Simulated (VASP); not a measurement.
# Re (Fm-3m) in VASP: single point with LDA

Aim: the single point of Re with LDA.

Program: VASP 6.6.1. These are calculated values, not measurements. Logs are shortened: lines on timing, memory, paths and dates and some standing lists are left out, and cuts for length are marked.

### Step 1. The cell of the first run

The structure is cubic, space group Fm-3m (No. 225). Conventional cell: a = 3.877 Å, b = 3.877 Å, c = 3.877 Å, α = 90.00°, β = 90.00°, γ = 90.00°. Within 3.6 Å of Re (site symmetry m-3m) lie 12 Re at 2.74 Å.

This isn't the form of Re at room conditions, which is hcp.

### Step 2. Single point, LDA (14.56 Å³/atom)

INCAR

```
PREC = Accurate
ENCUT = 600
EDIFF = 1E-6
ISMEAR = -1
SIGMA = 0.1
LREAL = F
LASPH = T
NELM = 120
ALGO = Normal
ISIF = 2
LWAVE = F
LCHARG = F
GGA = CA
NBANDS = 10
GGA_COMPAT = F
```

KPOINTS

```
Automatic mesh
0
Gamma
  17 17 17
```

POSCAR

```
Re
1.0
    0.0000000000      1.9382612081      1.9382612081
    1.9382612081      0.0000000000      1.9382612081
    1.9382612081      1.9382612081      0.0000000000
Re
1
Direct
    0.0000000000      0.0000000000      0.0000000000
```

Potentials or basis: VASP PAW LDA potentials, release 64 (Re).

Launch:

```bash
cat potpaw_LDA.64/Re/POTCAR > POTCAR
mpirun -np 1 vasp_std > vasp.out
```

OUTCAR:

```text
PREC = Accurate
   ENCUT = 600
   EDIFF = 1E-6
   ISMEAR = -1
   LREAL = F
   LASPH = T
   NELM = 120
   ISIF = 2
   GGA = CA

 ion  position               nearest neighbor table
   1  0.000  0.000  0.000-

  LATTYP: Found a face centered cubic cell.
 ALAT       =     3.8765224162

  Lattice vectors:

 A1 = (   0.0000000000,   1.9382612081,   1.9382612081)
 A2 = (   1.9382612081,   0.0000000000,   1.9382612081)
 A3 = (   1.9382612081,   1.9382612081,   0.0000000000)

Analysis of symmetry for initial positions (statically):
=====================================================================
 Subroutine PRICEL returns:
 Original cell was already a primitive cell.

 Routine SETGRP: Setting up the symmetry group for a
 face centered cubic supercell.

 Subroutine GETGRP returns: Found 48 space group operations
 (whereof 48 operations were pure point group operations)
 out of a pool of 48 trial point group operations.

The static configuration has the point symmetry O_h .

Analysis of symmetry for dynamics (positions and initial velocities):
=====================================================================
 Subroutine PRICEL returns:
 Original cell was already a primitive cell.

 Routine SETGRP: Setting up the symmetry group for a
 face centered cubic supercell.

 Subroutine GETGRP returns: Found 48 space group operations
 (whereof 48 operations were pure point group operations)
 out of a pool of 48 trial point group operations.

The dynamic configuration has the point symmetry O_h .

 Subroutine INISYM returns: Found 48 space group operations
 (whereof 48 operations are pure point group operations),
 and found     1 'primitive' translations

----------------------------------------------------------------------------------------

                                     Primitive cell

  volume of cell :      14.5635

  direct lattice vectors                    reciprocal lattice vectors
     0.000000000  1.938261208  1.938261208    -0.257963167  0.257963167  0.257963167
     1.938261208  0.000000000  1.938261208     0.257963167 -0.257963167  0.257963167
     1.938261208  1.938261208  0.000000000     0.257963167  0.257963167 -0.257963167

  length of vectors
     2.741115288  2.741115288  2.741115288     0.446805312  0.446805312  0.446805312

  position of ions in fractional coordinates (direct lattice)
     0.000000000  0.000000000  0.000000000

  ion indices of the primitive-cell ions
   primitive index   ion index
                 1           1

----------------------------------------------------------------------------------------

 KPOINTS: Automatic mesh

Automatic generation of k-mesh.
 Grid dimensions read from file:
 generate k-points for:   17   17   17

 Generating k-lattice:

  Cartesian coordinates                     Fractional coordinates (reciprocal lattice)
    -0.015174304  0.015174304  0.015174304     0.058823529  0.000000000  0.000000000
     0.015174304 -0.015174304  0.015174304     0.000000000  0.058823529  0.000000000
     0.015174304  0.015174304 -0.015174304     0.000000000  0.000000000  0.058823529

  Length of vectors
     0.026282665  0.026282665  0.026282665

  Shift w.r.t. Gamma in fractional coordinates (k-lattice)
     0.000000000  0.000000000  0.000000000

 Subroutine IBZKPT returns following result:
 ===========================================

 Found    165 irreducible k-points:

 Following reciprocal coordinates:
            Coordinates               Weight
  0.000000  0.000000  0.000000      1.000000
  0.058824  0.000000  0.000000      8.000000
  0.117647  0.000000  0.000000      8.000000
  0.176471  0.000000  0.000000      8.000000
  0.235294  0.000000  0.000000      8.000000
  0.294118  0.000000  0.000000      8.000000
[... 16 lines left out ...]
 -0.176471  0.058824  0.000000     24.000000
 -0.117647  0.058824  0.000000     24.000000
 [... further k-points ...]
   k-points           NKPTS =    165   k-points in BZ     NKDIM =    165   number of bands    NBANDS=     10
   number of dos      NEDOS =    301   number of ions     NIONS =      1
   total plane-waves  NPLWV =  13824
   dimension x,y,z NGX =    24 NGY =   24 NGZ =   24
   dimension x,y,z NGXF=    48 NGYF=   48 NGZF=   48
   ions per type =               1
   NGX,Y,Z   is equivalent  to a cutoff of  14.56, 14.56, 14.56 a.u.
   NGXF,Y,Z  is equivalent  to a cutoff of  29.11, 29.11, 29.11 a.u.
 SYSTEM =  unknown system
   PREC   = accura    normal or accurate (medium, high low for compatibility)
   ISTART =      0    job   : 0-new  1-cont  2-samecut
   ICHARG =      2    charge: 1-file 2-atom 10-const
   ISPIN  =      1    spin polarized calculation?
   LNONCOLLINEAR =      F non collinear calculations
   LSORBIT =      F    spin-orbit coupling
   LASPH  =      T    aspherical Exc in radial PAW
   ENCUT  =  600.0 eV  44.10 Ry    6.64 a.u.   5.47  5.47  5.47*2*pi/ulx,y,z
   NELM   =    120;   NELMIN=  2; NELMDL= -5     # of ELM steps
   EDIFF  = 0.1E-05   stopping-criterion for ELM
   LREAL  =      F    real-space projection
   EDIFFG = 0.1E-04   stopping-criterion for IOM
   NSW    =      0    number of steps for IOM
   IBRION =     -1    ionic relax: 0-MD 1-quasi-New 2-CG
   NFREE  =      0    steps in history (QN), initial steepest desc. (CG)
   ISIF   =      2    stress and relaxation
   ISYM   =      2    0-nonsym 1-usesym 2-fastsym
   POTIM  = 0.5000    time-step for ionic-motion
   TEBEG  =    0.0;   TEEND  =   0.0 temperature during run
   PSTRESS=    0.0 pullay stress
   NELECT =       7.0000    total number of electrons
   NUPDOWN=      -1.0000    fix difference up-down
   EMIN   =  10.00;   EMAX   =-10.00  energy-range for DOS
   EFERMI =   0.00;   METHOD = LEGACY
   ISMEAR =    -1;   SIGMA  =   0.10  broadening in eV -4-tet -1-fermi 0-gaus
   EFERMI_NEDOS =   21; number of points for ismear=-14 and -15
   IALGO  =     38    algorithm
   IMIX   =      4    mixing-type and parameters
     AMIX     =   0.40;   BMIX     =  1.00
     AMIX_MAG =   1.60;   BMIX_MAG =  1.00
  volume/ion in A,a.u.               =      14.56        98.28
  Fermi-wavevector in a.u.,A,eV,Ry     =   1.282385  2.423357 22.374946  1.644512
  Thomas-Fermi vector in A             =   2.414700
   LORBIT       =      0    0 simple, 1 ext, 2 COOP (PROOUT), +10 PAW based schemes
   GGA     = CA    functional components
   LHFCALC =     F    Hartree Fock is set to
   AEXX    =    0.0000 exact exchange contribution
   IVDW    =     0    specifies the selected vdW correction
   LEPSILON=     F    determine dielectric tensor
   LRPA    =     F    only Hartree local field effects (RPA)
 non-spin polarized calculation
  energy-cutoff  :      600.00
  volume of cell :       14.56
 maximum number of plane-waves:       531
 NGX is ok and might be reduce to    24

 number of electron       7.0000000 magnetization

 Free energy of the ion-electron system (eV)
  ---------------------------------------------------
  ext. energy  EPLUGINS =         0.00000000
  ---------------------------------------------------
  free energy    TOTEN  =       -13.70712956 eV

  energy without entropy =      -13.67789914  energy(sigma->0) =      -13.69251435

 E-fermi :   8.2619     XC(G=0): -13.8978

 val. band max:        8.2547478792   @ k =  -0.2941   0.2941   0.1176
 cond. band min:       8.2694890833   @ k =  -0.4706   0.0588   0.0000
 fundamental gap:      0.0147412041
 Fermi energy:         8.2618731307

 k-point     1 :       0.0000    0.0000    0.0000
  band No.  band energies     occupation
      1      -1.8849      2.00000
      2       6.2832      2.00000
      3       6.2832      2.00000
      4       6.2832      2.00000
      5       9.5096      0.00001
      6       9.5096      0.00001
      7      22.2245      0.00000
      8      27.8969      0.00000
      9      27.8969      0.00000
     10      27.8969      0.00000

 k-point     2 :       0.0588    0.0000    0.0000
  band No.  band energies     occupation
      1      -1.7211      2.00000
      2       6.1719      2.00000
      3       6.3606      2.00000
      4       6.3606      2.00000
      5       9.4462      0.00001
      6       9.4462      0.00001
      7      22.5445      0.00000
      8      27.0797      0.00000
      9      28.1976      0.00000
     10      28.1976      0.00000

 k-point     3 :       0.1176    0.0000    0.0000
  band No.  band energies     occupation
      1      -1.2507      2.00000
      2       5.8925      2.00000
      3       6.5582      2.00000
      4       6.5582      2.00000
      5       9.3115      0.00006
      6       9.3115      0.00006
      7      23.3952      0.00000
      8      25.6471      0.00000
      9      29.0684      0.00000
     10      29.0684      0.00000

 k-point     4 :       0.1765    0.0000    0.0000
  band No.  band energies     occupation
      1      -0.5449      2.00000
      2       5.5873      2.00000
      3       6.7565      2.00000
      4       6.7565      2.00000
      5       9.2719      0.00008
      6       9.2719      0.00008
      7      23.7155      0.00000
      8      25.1283      0.00000
      9      30.4268      0.00000
     10      30.4268      0.00000
[... 222 lines left out ...]
 k-point    22 :      -0.2353    0.0588    0.0000
  band No.  band energies     occupation
      1       0.6329      2.00000
      2       5.3555      2.00000
      3       6.7030      2.00000
      4       6.8630      2.00000
      5       9.1657      0.00024
      6      10.3346      0.00000
      7      22.4116      0.00000
      8      26.2732      0.00000
      9      31.1566      0.00000
     10      31.8386      0.00000

 k-point    23 :      -0.1765    0.0588    0.0000
  band No.  band energies     occupation
      1      -0.1449      2.00000
      2       5.3872      2.00000
      3       6.8153      2.00000
      4       6.9040      2.00000
      5       8.8223      0.00734
      6       9.8071      0.00000
      7      23.6029      0.00000
      8      25.5773      0.00000
      9      29.9078      0.00000
     10      31.8567      0.00000

 k-point    24 :      -0.1176    0.0588    0.0000
  band No.  band energies     occupation
      1      -0.8992      2.00000
      2       5.6637      2.00000
      3       6.7013      2.00000
      4       6.7257      2.00000
      5       8.9143      0.00293
      6       9.5758      0.00000
      7      23.9926      0.00000
      8      25.2175      0.00000
      9      28.8000      0.00000
     10      30.1828      0.00000

 [... further k-points ...]

------------------------ aborting loop because EDIFF is reached ----------------------------------------

  FORCE on cell =-STRESS in cart. coord.  units (eV):
  Direction    XX          YY          ZZ          XY          YZ          ZX
  --------------------------------------------------------------------------------------
  -------------------------------------------------------------------------------------
  Total       -0.3087962     -0.3087962     -0.3087962      0.0000000     -0.0000000     -0.0000000
  in kB      -33.9715673    -33.9715673    -33.9715673      0.0000000     -0.0000000     -0.0000000
  external PRESSURE =     -33.9715673 kB  Pullay stress =       0.0000000 kB

 VOLUME and BASIS-vectors are now :
 -----------------------------------------------------------------------------
  energy-cutoff  :      600.00
  volume of cell :       14.56
      direct lattice vectors                 reciprocal lattice vectors
     0.000000000  1.938261208  1.938261208    -0.257963167  0.257963167  0.257963167
     1.938261208  0.000000000  1.938261208     0.257963167 -0.257963167  0.257963167
     1.938261208  1.938261208  0.000000000     0.257963167  0.257963167 -0.257963167

 POSITION                                       TOTAL-FORCE (eV/Angst)
 -----------------------------------------------------------------------------------
      0.00000      0.00000      0.00000        -0.000000      0.000000      0.000000
 -----------------------------------------------------------------------------------
    total drift:                               -0.000000      0.000000     -0.000000

  FREE ENERGIE OF THE ION-ELECTRON SYSTEM (eV)
  ---------------------------------------------------
  free  energy   TOTEN  =       -13.7071295636 eV

  energy  without entropy=      -13.6778991368  energy(sigma->0) =      -13.69251435
```

Run time: 16 s. Hardware: 1 thread of Intel Xeon 8481C, shared host; peak memory 0.16 GiB.

Results:

| Quantity | Value |
| --- | --- |
| Free energy | -13.7071 eV |
| Pressure | -3.4 GPa |
| Band gap on the k mesh | zero (an odd number of electrons rules out a gap without spin polarisation) |

Caveat: the cell stands under tension; spin-orbit coupling is left out, which moves the levels of the heavy elements.
